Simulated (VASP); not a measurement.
**LaI2: single point with r2SCAN**

The system is LaI2, a slab with vacuum.

```
La I
1.0
     4.34241    0.00000    0.00000
    -2.17120    3.76064    0.00000
     0.00000    0.00000   20.16210
La I
1 2
Cartesian
  0.0000 0.0000 10.0810
  0.0000 2.5071 12.1621
  0.0000 2.5071 8.0000
```

```json
{
  "Program": "VASP 6.6.1",
  "Task": "single point",
  "Functional": "r2SCAN",
  "Potentials or basis": "VASP PAW PBE potentials, release 64 (La, I)",
  "Cutoff": "440 eV",
  "k mesh": "9 × 9 × 1",
  "Occupations": "fermi-dirac, width 0.03 eV",
  "Spin": "no spin polarisation"
}
```

The band gap on the k mesh is zero (an odd number of electrons rules out a gap without spin polarisation).

Forces on the atoms (eV/Å):
```
La   0.000  0.000  0.000
I    0.000  0.000 -0.003
I    0.000  0.000  0.003
```

Levels at points of the mesh, in eV from the Fermi level:
| k point | band 8 | band 9 | band 10 | band 11 | band 12 | band 13 | band 14 | band 15 | band 16 | band 17 |
| --- | --- | --- | --- | --- | --- | --- | --- | --- | --- | --- |
| (0.00, 0.00, 0.00) | -3.67 | -3.49 | -3.49 | -3.37 | -3.37 | 0.38 | 0.97 | 1.30 | 1.30 | 1.45 |

Wall time 19 min on 1 thread of Intel Xeon 8259CL, on a shared host, peak memory 0.43 GiB.

Caveat: the PAW data sets were made with another functional, which shifts forces and pressure a little; spin-orbit coupling is left out, which moves the levels of the heavy elements; an odd number of electrons without spin polarisation forces a metal; a magnetic or distorted state may lie lower.
